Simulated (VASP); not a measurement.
# CsPbBr3 (P1) in VASP: single point with r2SCAN

Aim: the single point of CsPbBr3 with r2SCAN.

Program: VASP 6.6.1. These are calculated values, not measurements. Logs are shortened: lines on timing, memory, paths and dates and some standing lists are left out, and cuts for length are marked.

**1. The cell of the first run**

The typed cell holds 5 atoms: a = 5.724 Å, b = 5.782 Å, c = 5.518 Å, α = 90.34°, β = 90.12°, γ = 90.49°.

**2. Single point, r2SCAN**

Contents of POSCAR:

```
CsPbBr3
1.0
    5.7239710000     -0.0248010000     -0.0056860000
   -0.0248010000      5.7821600000     -0.0170060000
   -0.0056860000     -0.0170060000      5.5182560000
Br Pb Cs
3 1 1
Direct
    0.9906090000      0.4569190000      0.5230270000
    0.4988870000      0.9576310000      0.4812760000
    0.5325540000      0.5343570000      0.0103900000
    0.4678680000      0.5023450000      0.5159430000
    0.0070590000      0.0453660000      0.9906030000
```

Contents of INCAR.step1:

```
PREC = Accurate
ENCUT = 550
ISMEAR = -5
SIGMA = 0.1
LREAL = False
LASPH = True
NELM = 120
NBANDS = 30
GGA = PE
ALGO = Normal
EDIFF = 1E-5
LWAVE = True
LCHARG = False
GGA_COMPAT = False
```

Contents of INCAR.step2:

```
PREC = Accurate
ENCUT = 550
EDIFF = 1E-6
ISMEAR = -5
SIGMA = 0.1
LREAL = False
LASPH = True
NELM = 120
ALGO = Normal
ISIF = 2
LWAVE = False
LCHARG = False
METAGGA = R2SCAN
LMIXTAU = True
NBANDS = 30
ISTART = 1
GGA_COMPAT = False
```

Contents of KPOINTS:

```
regular mesh
0
Gamma
  3 3 3
```

Potentials or basis: VASP PAW PBE potentials, release 64 (Br, Pb_d, Cs_sv).

Launch:

```
$ cat potpaw_PBE.64/Br/POTCAR potpaw_PBE.64/Pb_d/POTCAR potpaw_PBE.64/Cs_sv/POTCAR > POTCAR
$ cp INCAR.step1 INCAR
$ mpirun -np 1 vasp_std > vasp.out
$ cp INCAR.step2 INCAR
$ mpirun -np 1 vasp_std > vasp.out
```

OUTCAR:

```text
PREC = Accurate
   ENCUT = 550
   EDIFF = 1E-6
   ISMEAR = -5
   LREAL = False
   LASPH = True
   NELM = 120
   ISIF = 2
   METAGGA = R2SCAN
   ISTART = 1

 ion  position               nearest neighbor table
   1  0.991  0.457  0.523-   4 2.74   4 3.01
   2  0.499  0.958  0.481-   4 2.65   4 3.16
   3  0.533  0.534  0.010-   4 2.76   4 2.82
   4  0.468  0.502  0.516-   2 2.65   1 2.74   3 2.76   3 2.82   1 3.01   2 3.16
   5  0.007  0.045  0.991-

  LATTYP: Found a triclinic cell.
 ALAT       =    12.7186258173
 B/A-ratio  =     1.0048955968
 C/A-ratio  =     1.3346930479
 COS(alpha) =     0.0007111868
 COS(beta)  =     0.5905685472
 COS(gamma) =     0.8046886910

  Lattice vectors:

 A1 = (  11.4536280000,  -0.0325960000,  -5.5296280000)
 A2 = (  11.4231410000,   5.7325580000,  -0.0283780000)
 A3 = (   5.7849450000, -11.5551090000, -11.0081860000)

Analysis of symmetry for initial positions (statically):
=====================================================================
 Subroutine PRICEL returns:
 Original cell was already a primitive cell.

 Routine SETGRP: Setting up the symmetry group for a
 triclinic supercell.

 Subroutine GETGRP returns: Found  1 space group operations
 (whereof  1 operations were pure point group operations)
 out of a pool of  2 trial point group operations.

The static configuration has the point symmetry C_1 .

Analysis of symmetry for dynamics (positions and initial velocities):
=====================================================================
 Subroutine PRICEL returns:
 Original cell was already a primitive cell.

 Routine SETGRP: Setting up the symmetry group for a
 triclinic supercell.

 Subroutine GETGRP returns: Found  1 space group operations
 (whereof  1 operations were pure point group operations)
 out of a pool of  2 trial point group operations.

The dynamic configuration has the point symmetry C_1 .

 Subroutine INISYM returns: Found  1 space group operations
 (whereof  1 operations are pure point group operations),
 and found     1 'primitive' translations

----------------------------------------------------------------------------------------

                                     Primitive cell

  volume of cell :     182.6320

  direct lattice vectors                    reciprocal lattice vectors
     5.723971000 -0.024801000 -0.005686000     0.174707320  0.000749896  0.000182329
    -0.024801000  5.782160000 -0.017006000     0.000749896  0.172950537  0.000533767
    -0.005686000 -0.017006000  5.518256000     0.000182329  0.000533767  0.181218507

  length of vectors
     5.724027553  5.782238196  5.518285134     0.174709025  0.172952986  0.181219385

  position of ions in fractional coordinates (direct lattice)
     0.990609000  0.456919000  0.523027000
     0.498887000  0.957631000  0.481276000
     0.532554000  0.534357000  0.010390000
     0.467868000  0.502345000  0.515943000
     0.007059000  0.045366000  0.990603000

  ion indices of the primitive-cell ions
   primitive index   ion index
                 1           1
                 2           2
                 3           3
                 4           4
                 5           5

----------------------------------------------------------------------------------------

 KPOINTS: regular mesh

Automatic generation of k-mesh.
 Grid dimensions read from file:
 generate k-points for:    3    3    3

 Generating k-lattice:

  Cartesian coordinates                     Fractional coordinates (reciprocal lattice)
     0.058235773  0.000249965  0.000060776     0.333333333 -0.000000000  0.000000000
     0.000249965  0.057650179  0.000177922    -0.000000000  0.333333333 -0.000000000
     0.000060776  0.000177922  0.060406169    -0.000000000 -0.000000000  0.333333333

  Length of vectors
     0.058236342  0.057650995  0.060406462

  Shift w.r.t. Gamma in fractional coordinates (k-lattice)
     0.000000000  0.000000000  0.000000000

 TETIRR: Found     78 inequivalent tetrahedra from      162

 Subroutine IBZKPT returns following result:
 ===========================================

 Found     14 irreducible k-points:

 Following reciprocal coordinates:
            Coordinates               Weight
  0.000000  0.000000  0.000000      1.000000
  0.333333 -0.000000 -0.000000      2.000000
  0.000000  0.333333 -0.000000      2.000000
  0.333333  0.333333  0.000000      2.000000
 -0.333333  0.333333  0.000000      2.000000
 -0.000000 -0.000000  0.333333      2.000000
  0.333333  0.000000  0.333333      2.000000
 -0.333333 -0.000000  0.333333      2.000000
  0.000000  0.333333  0.333333      2.000000
  0.333333  0.333333  0.333333      2.000000
 -0.333333  0.333333  0.333333      2.000000
 -0.000000 -0.333333  0.333333      2.000000
  0.333333 -0.333333  0.333333      2.000000
 -0.333333 -0.333333  0.333333      2.000000
   k-points           NKPTS =     14   k-points in BZ     NKDIM =     14   number of bands    NBANDS=     30
   number of dos      NEDOS =    301   number of ions     NIONS =      5
   total plane-waves  NPLWV =  96768
   dimension x,y,z NGX =    48 NGY =   48 NGZ =   42
   dimension x,y,z NGXF=    96 NGYF=   96 NGZF=   84
   ions per type =               3   1   1
   NGX,Y,Z   is equivalent  to a cutoff of  13.94, 13.80, 12.65 a.u.
   NGXF,Y,Z  is equivalent  to a cutoff of  27.88, 27.60, 25.31 a.u.
 SYSTEM =  unknown system
   PREC   = accura    normal or accurate (medium, high low for compatibility)
   ISTART =      1    job   : 0-new  1-cont  2-samecut
   ICHARG =      0    charge: 1-file 2-atom 10-const
   ISPIN  =      1    spin polarized calculation?
   LNONCOLLINEAR =      F non collinear calculations
   LSORBIT =      F    spin-orbit coupling
   LASPH  =      T    aspherical Exc in radial PAW
   ENCUT  =  550.0 eV  40.42 Ry    6.36 a.u.  10.95 11.06 10.55*2*pi/ulx,y,z
   NELM   =    120;   NELMIN=  2; NELMDL=  0     # of ELM steps
   EDIFF  = 0.1E-05   stopping-criterion for ELM
   LREAL  =      F    real-space projection
   EDIFFG = 0.1E-04   stopping-criterion for IOM
   NSW    =      0    number of steps for IOM
   IBRION =     -1    ionic relax: 0-MD 1-quasi-New 2-CG
   NFREE  =      0    steps in history (QN), initial steepest desc. (CG)
   ISIF   =      2    stress and relaxation
   ISYM   =      2    0-nonsym 1-usesym 2-fastsym
   POTIM  = 0.5000    time-step for ionic-motion
   TEBEG  =    0.0;   TEEND  =   0.0 temperature during run
   PSTRESS=    0.0 pullay stress
   NELECT =      44.0000    total number of electrons
   NUPDOWN=      -1.0000    fix difference up-down
   EMIN   =  10.00;   EMAX   =-10.00  energy-range for DOS
   EFERMI =   0.00;   METHOD = LEGACY
   ISMEAR =    -5;   SIGMA  =   0.10  broadening in eV -4-tet -1-fermi 0-gaus
   EFERMI_NEDOS =   21; number of points for ismear=-14 and -15
   IALGO  =     38    algorithm
   IMIX   =      4    mixing-type and parameters
     AMIX     =   0.40;   BMIX     =  1.00
     AMIX_MAG =   1.60;   BMIX_MAG =  1.00
  volume/ion in A,a.u.               =      36.53       246.49
  Fermi-wavevector in a.u.,A,eV,Ry     =   1.018670  1.925007 14.118604  1.037688
  Thomas-Fermi vector in A             =   2.152140
   LORBIT       =      0    0 simple, 1 ext, 2 COOP (PROOUT), +10 PAW based schemes
   METAGGA = R2SCAN    functional components
   LHFCALC =     F    Hartree Fock is set to
   AEXX    =    0.0000 exact exchange contribution
   IVDW    =     0    specifies the selected vdW correction
   LEPSILON=     F    determine dielectric tensor
   LRPA    =     F    only Hartree local field effects (RPA)
 non-spin polarized calculation
 Fermi weights with tetrahedron method with Bloechl corrections
  energy-cutoff  :      550.00
  volume of cell :      182.63
 maximum number of plane-waves:      5366
 NGX is ok and might be reduce to    48

 number of electron      44.0000000 magnetization

 Free energy of the ion-electron system (eV)
  ---------------------------------------------------
  ext. energy  EPLUGINS =         0.00000000
  ---------------------------------------------------
  free energy    TOTEN  =      -128.01653423 eV

  energy without entropy =     -128.01653423  energy(sigma->0) =     -128.01653423

 E-fermi :   1.0171     XC(G=0):  -8.4967

 val. band max:        1.0044590493   @ k =   0.3333   0.3333   0.3333
 cond. band min:       4.7851602903   @ k =   0.3333   0.3333   0.3333
 fundamental gap:      3.7807012410
 Fermi energy:         1.0170844179

 k-point     1 :       0.0000    0.0000    0.0000
  band No.  band energies     occupation
      1     -20.2821      2.00000
      2     -15.6200      2.00000
      3     -15.5879      2.00000
      4     -15.2475      2.00000
      5     -15.2467      2.00000
      6     -15.2371      2.00000
[... 22 lines left out ...]
     29       8.5669      0.00000
     30       8.8185      0.00000

 k-point     2 :       0.3333   -0.0000   -0.0000
  band No.  band energies     occupation
      1     -20.2805      2.00000
      2     -15.6197      2.00000
      3     -15.5156      2.00000
      4     -15.2508      2.00000
      5     -15.2482      2.00000
      6     -15.2372      2.00000
[... 22 lines left out ...]
     29       7.8887      0.00000
     30       8.5536      0.00000

 k-point     3 :       0.0000    0.3333   -0.0000
  band No.  band energies     occupation
      1     -20.2806      2.00000
      2     -15.6034      2.00000
      3     -15.5400      2.00000
      4     -15.2501      2.00000
      5     -15.2470      2.00000
      6     -15.2384      2.00000
[... 22 lines left out ...]
     29       7.9547      0.00000
     30       8.4563      0.00000

 k-point     4 :       0.3333    0.3333    0.0000
  band No.  band energies     occupation
      1     -20.2792      2.00000
      2     -15.5879      2.00000
      3     -15.4751      2.00000
      4     -15.2527      2.00000
      5     -15.2483      2.00000
      6     -15.2386      2.00000
[... 286 lines left out ...]
     29       8.0319      0.00000
     30       8.2322      0.00000

 k-point    13 :       0.3333   -0.3333    0.3333
  band No.  band energies     occupation
      1     -20.2769      2.00000
      2     -15.4896      2.00000
      3     -15.4425      2.00000
      4     -15.2610      2.00000
      5     -15.2505      2.00000
      6     -15.2405      2.00000
[... 22 lines left out ...]
     29       7.9700      0.00000
     30       8.5668      0.00000

 k-point    14 :      -0.3333   -0.3333    0.3333
  band No.  band energies     occupation
      1     -20.2769      2.00000
      2     -15.4905      2.00000
      3     -15.4430      2.00000
      4     -15.2596      2.00000
      5     -15.2503      2.00000
      6     -15.2407      2.00000
[... 22 lines left out ...]
     29       8.1621      0.00000
     30       8.4632      0.00000

------------------------ aborting loop because EDIFF is reached ----------------------------------------

  FORCE on cell =-STRESS in cart. coord.  units (eV):
  Direction    XX          YY          ZZ          XY          YZ          ZX
  --------------------------------------------------------------------------------------
  -------------------------------------------------------------------------------------
  Total        3.9247964      4.9304973      6.7752170      0.1721800     -0.1375954     -0.0650873
  in kB       34.4310922     43.2538126     59.4370000      1.5104852     -1.2070840     -0.5709916
  external PRESSURE =      45.7073016 kB  Pullay stress =       0.0000000 kB

 VOLUME and BASIS-vectors are now :
 -----------------------------------------------------------------------------
  energy-cutoff  :      550.00
  volume of cell :      182.63
      direct lattice vectors                 reciprocal lattice vectors
     5.723971000 -0.024801000 -0.005686000     0.174707320  0.000749896  0.000182329
    -0.024801000  5.782160000 -0.017006000     0.000749896  0.172950537  0.000533767
    -0.005686000 -0.017006000  5.518256000     0.000182329  0.000533767  0.181218507

 POSITION                                       TOTAL-FORCE (eV/Angst)
 -----------------------------------------------------------------------------------
      5.65591      2.60852      2.87279        -0.537356      0.118570     -0.118222
      2.82913      5.51662      2.63668        -0.020657      1.452263      0.089690
      3.03501      3.07635      0.04522         0.004290     -0.129837      0.091296
      2.66267      2.88426      2.83590         0.596071     -1.216503     -0.184146
      0.03365      0.24529      5.46559        -0.042348     -0.224493      0.121383
 -----------------------------------------------------------------------------------
    total drift:                                0.000049      0.000100      0.000686

  FREE ENERGIE OF THE ION-ELECTRON SYSTEM (eV)
  ---------------------------------------------------
  free  energy   TOTEN  =      -128.0165342292 eV

  energy  without entropy=     -128.0165342292  energy(sigma->0) =     -128.01653423
```

Wall time 5.9 min (1 thread of Intel Xeon (Emerald Rapids), shared host); peak memory 0.37 GiB.

Results:

| Quantity | Value |
| --- | --- |
| Free energy | -128.0165 eV |
| Pressure | 4.6 GPa |
| Largest force | 1.455 eV/Å |
| Band gap on the k mesh | 3.78 eV |

Forces on the atoms (eV/Å):
```
Br  -0.537  0.119 -0.118
Br  -0.021  1.452  0.090
Br   0.004 -0.130  0.091
Pb   0.596 -1.217 -0.184
Cs  -0.042 -0.224  0.121
```

Levels at points of the mesh, in eV from the valence-band top:
```csv
k point,band 20,band 21,band 22,band 23,band 24,band 25
"(0.00, 0.00, 0.00)",-1.64,-1.59,-1.43,4.30,5.03,5.16
```

Caveat: the cell stands under pressure; the PAW data sets were made with another functional, which shifts forces and pressure a little; spin-orbit coupling is left out, which moves the levels of the heavy elements. A k mesh can miss the band edges.
